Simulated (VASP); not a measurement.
The system is Ta.

```
Ta
1.0
     2.86010    0.00000    0.00000
    -0.95337    2.69653    0.00000
    -0.95337   -1.34826    2.33526
Ta
1
Cartesian
  0.0000 0.0000 0.0000
```

- Program: VASP 6.6.1
- Task: relaxation of cell and atoms
- Functional: PBE
- Potentials or basis: VASP PAW PBE potentials, release 64 (Ta_pv)
- Cutoff: 500 eV
- k mesh: 14 × 14 × 14
- Occupations: fermi-dirac, width 0.1 eV
- Spin: no spin polarisation

At the start: pressure 3.3 GPa; volume 18.01 Å³/atom.

Question: How do energy, volume and symmetry change on relaxing?

Answer: Over 3 steps the energy falls by 2.9 meV/atom and the volume is 18.30 Å³/atom (+1.6 %); space group Im-3m (No. 229, to 0.1 Å) before and after.

Step by step:
```csv
step,energy change (eV),largest force (eV/Å),pressure (GPa),volume (Å³)
1,0.0000,0.0000,3.26,18.01
2,0.0120,0.0000,-6.74,18.98
3,-0.0029,0.0000,-0.03,18.30
```

Final structure:
```cif
data_structure
_symmetry_space_group_name_H-M 'P 1'
_symmetry_Int_Tables_number 1
_cell_length_a 2.8755
_cell_length_b 2.8755
_cell_length_c 2.8755
_cell_angle_alpha 109.471
_cell_angle_beta 109.471
_cell_angle_gamma 109.471
_cell_volume 18.30
loop_
_atom_site_label
_atom_site_type_symbol
_atom_site_fract_x
_atom_site_fract_y
_atom_site_fract_z
_atom_site_occupancy
Ta1 Ta 0.00000 0.00000 0.00000 1
```

The PBE cell relaxation behind this took 15 s (wall time) on one MPI rank of Intel Xeon 8481C. The command was `mpirun -np 1 vasp_std > vasp.out`. The host was shared with other jobs, which can slow a run.
